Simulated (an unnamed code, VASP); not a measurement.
Two plane-wave programs on Be

The input INCAR:

```
  ALGO = Normal
  EDIFF = 1E-7
  EDIFFG = -0.025
  ENCUT = 600
  GGA = PE
  IBRION = 2
  ISIF = 3
  ISMEAR = 0
  LASPH = T
  LCHARG = F
  LREAL = F
  LWAVE = F
  NELM = 100
  NSW = 80
  PREC = Accurate
  SIGMA = 0.2
```

KPOINTS

```
k-points
0
Gamma
  8 6 6
```

File POSCAR:

```
Be
1.0
   -0.0069684515      0.0304999318      2.6501138494
    3.9985775641      0.0597329677     -0.0105813640
    0.0597329677      4.0195721319      0.0463131417
Be
4
Direct
    0.5098371905      0.0065042048      0.0068294717
    0.4955983942     -0.0062162020      0.5018175115
    0.5224438380      0.4863361308      0.0014813246
    0.4721205773      0.5133758664      0.4898716922
```

Input for the unnamed code:

```yaml
crystal:
  lattice:
    - [-0.0069684515, 0.0304999318, 2.6501138494]
    - [3.9985775641, 0.0597329677, -0.010581364]
    - [0.0597329677, 4.0195721319, 0.0463131417]
  atoms:
    - { symbol: Be, position: [0.5098371905, 0.0065042048, 0.0068294717] }
    - { symbol: Be, position: [0.4955983942, -0.006216202, 0.5018175115] }
    - { symbol: Be, position: [0.522443838, 0.4863361308, 0.0014813246] }
    - { symbol: Be, position: [0.4721205773, 0.5133758664, 0.4898716922] }
basis:
  ecutwfc: 420
kpoints:
  mp_grid: { grid: [8, 6, 6] }
hamiltonian:
  xc: pbe
scf:
  occupations: { method: gaussian, width: 0.2 }
  lower_state_search: "off"
output:
  forces: true
  stress: true
  eigenvalues: true
relax:
  adjacent_minimum: "off"
  f_tol: 0.025
  max_steps: 60
  cell: { stress_tol: 0.25 }
```

Change from the starting cell: cell x4, atoms moved at random (sigma 0.05 Å) and cell strained at random (1.5 %), then relaxed without symmetry.

Alike in both runs: task relaxation of cell and atoms; functional PBE; k mesh 8 × 6 × 6; occupations gaussian, width 0.2 eV; no spin polarisation.

|  | VASP | unnamed code |
| --- | --- | --- |
| version | VASP 6.6.1 | unnamed code |
| potentials or method | VASP PAW PBE potentials, release 64 (Be), cutoff 600 eV | scalar-relativistic, plane waves, PAW |
| valence electrons in the cell | 8 | 8 |

VASP gave:

```
gap on the k mesh at the Fermi level, each at its own relaxed structure (eV) : none
relaxed volume (Å³/atom)                                                     : 7.91
relaxed cell length with the largest relative difference (Å)                 : 4.230
```

What did the unnamed code give for the same quantities?

gap on the k mesh at the Fermi level, each at its own relaxed structure (eV): none; relaxed volume (Å³/atom): 7.88; relaxed cell length with the largest relative difference (Å): 3.891.

A gap of «none» marks a metal or a gap that the smearing closes. One of these differences is far larger than is usual between the two programs; its cause wasn't traced.

Noted on VASP's run: the volume moved by over 15 %.

Cost of the runs:

|  | unnamed code | VASP |
| --- | --- | --- |
| wall time | 84 s | not given |
| run on | 1 thread | 1 core |
| processor | Arm Neoverse V2 | Intel Xeon 6975P-C (Granite Rapids) |
| launch command | `dft run input.yaml --threads 1 --pin off --max-ram 2048MiB --backend cpu --events-out ev --progress --plain --runs-dir out` | `mpirun -np 1 vasp_std > vasp.out` |

Each time is that of a single run on a shared host, so it is rough. The unnamed code's time covers its whole relaxation, of 13 steps. The unnamed code was a development build. These times show the scale of the cost.
